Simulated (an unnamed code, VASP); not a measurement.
**MgSe in VASP and in the unnamed code**

Contents of INCAR:

```
PREC = Accurate
ENCUT = 600
EDIFF = 1E-6
ISMEAR = -1
SIGMA = 0.01
LREAL = False
LASPH = True
NELM = 120
ALGO = Normal
ISIF = 2
LWAVE = False
LCHARG = False
GGA = PS
NBANDS = 16
GGA_COMPAT = False
```

File KPOINTS:

```
Automatic mesh
0
Gamma
  7 7 4
```

File POSCAR:

```
MgSe
1.0
    4.1370378691      0.0000000000      0.0000000000
   -2.0685189345      3.5827798910      0.0000000000
    0.0000000000      0.0000000000      6.8167178300
Mg Se
2 2
Direct
    0.6666666667      0.3333333333      0.4983122400
    0.3333333333      0.6666666667      0.9983122400
    0.6666666667      0.3333333333      0.8766877600
    0.3333333333      0.6666666667      0.3766877600
```

Input for the unnamed code:

```yaml
crystal:
  lattice:
    - [4.1370378691, 0.0, 0.0]
    - [-2.0685189345, 3.582779891, 0.0]
    - [0.0, 0.0, 6.81671783]
  atoms:
    - { symbol: Mg, position: [0.6666666667, 0.3333333333, 0.49831224] }
    - { symbol: Mg, position: [0.3333333333, 0.6666666667, 0.99831224] }
    - { symbol: Se, position: [0.6666666667, 0.3333333333, 0.87668776] }
    - { symbol: Se, position: [0.3333333333, 0.6666666667, 0.37668776] }
kpoints:
  mp_grid: { grid: [7, 7, 4] }
  band_path:
    path:
      - [0.0, 0.0, 0.0]
      - [0.5, 0.0, 0.0]
      - [0.3333333333, 0.3333333333, 0.0]
      - [0.0, 0.0, 0.0]
      - [0.0, 0.0, 0.5]
      - [0.5, 0.0, 0.5]
      - [0.3333333333, 0.3333333333, 0.5]
      - [0.0, 0.0, 0.5]
      - [0.5, 0.0, 0.5]
    npoints: 5
scf:
  occupations: { method: fermi_dirac, width: 0.01 }
hamiltonian:
  xc: pbesol
  pseudopotentials: { kind: all_electron, lapw: { basis_error: 0.0005 } }
output:
  forces: true
  stress: true
  eigenvalues: true
```

Change from the starting cell: equal xx and yy strain of -2 %.

Alike in both runs: task single point; functional PBEsol; k mesh 7 × 7 × 4; occupations fermi-dirac, width 0.01 eV; no spin polarisation.

```csv
,VASP,unnamed code
version,VASP 6.6.1,unnamed code
potentials or method,"VASP PAW PBE potentials, release 64 (Mg, Se), cutoff 600 eV","all-electron LAPW, scalar-relativistic"
```

VASP gave:

```
gap on the k mesh at the Fermi level (eV)                     : 2.73
pressure (GPa)                                                : 1.9
traceless stress, the component that is largest in VASP (GPa) : -1.31
rms of the force components (eV/Å)                            : 0.081
```

Problem. What did the unnamed code give for the same quantities?

Solution. gap on the k mesh at the Fermi level (eV): 2.72; pressure (GPa): 1.8; traceless stress, the component that is largest in VASP (GPa): -1.30; rms of the force components (eV/Å): 0.080.

VASP's potentials were made for PBE, not for PBEsol. Atom by atom the forces differ by 0.001 eV/Å (rms over components). The unnamed code ran all-electron here, and VASP with PAW potentials.

How long it took:

|  | VASP | unnamed code |
| --- | --- | --- |
| wall time | not given | 43 s |
| run on | 1 core | 1 thread |
| processor | Intel Xeon 6975P-C | Arm Neoverse V2 |
| launch command | `mpirun -np 1 vasp_std > vasp.out` | `dft run input.yaml --threads 1 --pin off --max-ram 6144MiB --backend cpu --events-out ev --progress --plain --runs-dir out` |

Each time is that of a single run on a host shared with other jobs, which can slow it. A run may also have computed things that aren't shown. The unnamed code was a development build.
